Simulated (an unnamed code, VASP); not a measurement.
# One calculation of Fe, two programs

```
CELL_PARAMETERS angstrom
-1.37460 1.37460 1.37460
1.37460 -1.37460 1.37460
1.37460 1.37460 -1.37460
ATOMIC_POSITIONS crystal
Fe 0.00000 0.00000 0.00000
```

Alike in both runs: task single point; functional LDA; k mesh 3 × 3 × 3; occupations fermi-dirac, width 0.05 eV; collinear spin.

|  | VASP | unnamed code |
| --- | --- | --- |
| version | VASP 6.6.1 | unnamed code |
| potentials or method | VASP PAW LDA potentials, release 64 (Fe_sv), cutoff 600 eV | plane waves (420 eV) with PAW, scalar-relativistic |
| valence electrons in the cell | 16 | 16 |

|  | VASP | unnamed code | unnamed code less VASP |
| --- | --- | --- | --- |
| pressure (GPa) | 10.9 | 15.4 | +4.46 |
| net moment per atom (μB) | 2.38 | 2.41 | +0.034 |
| size of the moment on the site where the two differ most (μB) | 2.31 | 2.40 | +0.084 |

LDA's correlation is that of Perdew and Zunger in VASP and of Perdew and Wang (1992) in the unnamed code. Site moments also hang on the region over which each program counts them. One of these differences is far larger than is usual between the two programs; its cause wasn't traced.

The k mesh is coarse, so the values compare programs but aren't converged.

Cost of the runs:

|  | VASP | unnamed code |
| --- | --- | --- |
| wall time | not given | 0.37 s |
| run on | 1 core | 2 threads |
| processor | AMD EPYC 7R13 (Zen 3) | Arm Neoverse V1 |
| launch command | `mpirun -np 1 vasp_std > vasp.out` | `dft run input.yaml --threads 2 --pin off --max-ram 5120MiB --backend cpu --events-out ev --progress --plain --runs-dir out` |

Each time is that of a single run on a shared host, so it is rough. A time includes anything else that the run computed. The unnamed code was a development build. These times show the scale of the cost.
